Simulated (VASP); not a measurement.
Ga2P2O, 5 atoms in the cell. The cell holds a slab with vacuum, 5 atoms: a = 3.854 Å, b = 3.854 Å, c = 23.088 Å, α = 90.00°, β = 90.00°, γ = 90.00°. 

* Program: VASP 6.6.1
* Task: single point
* Functional: pbe exchange, lda correlation
* Potentials or basis: VASP PAW PBE potentials, release 64 (Ga_d, P, O)
* Cutoff: 520 eV
* k mesh: 4 × 4 × 1
* Occupations: methfessel-paxton, width 0.05 eV
* Spin: no spin polarisation
* Dipole correction: yes
* Further INCAR settings: ALGO = Normal; EDIFF = 1e-06; NBANDS = 29; NELMDL = -8

Potentials or basis: VASP PAW PBE potentials, release 64 (Ga_d, P, O).

Launch:

```sh
$ cat potpaw_PBE.64/Ga_d/POTCAR potpaw_PBE.64/P/POTCAR potpaw_PBE.64/O/POTCAR > POTCAR
$ mpirun -np 1 vasp_std > vasp.out
```

Hardware: 1 thread of Intel(R) Xeon(R) 6975P-C (Granite Rapids), with other jobs on the host.

Estimate the wall time of this run.

Wall time 97 s on 1 thread of Intel(R) Xeon(R) 6975P-C (Granite Rapids), on a shared host, peak memory 0.44 GiB. Counts: scf iterations 30, k points 9.
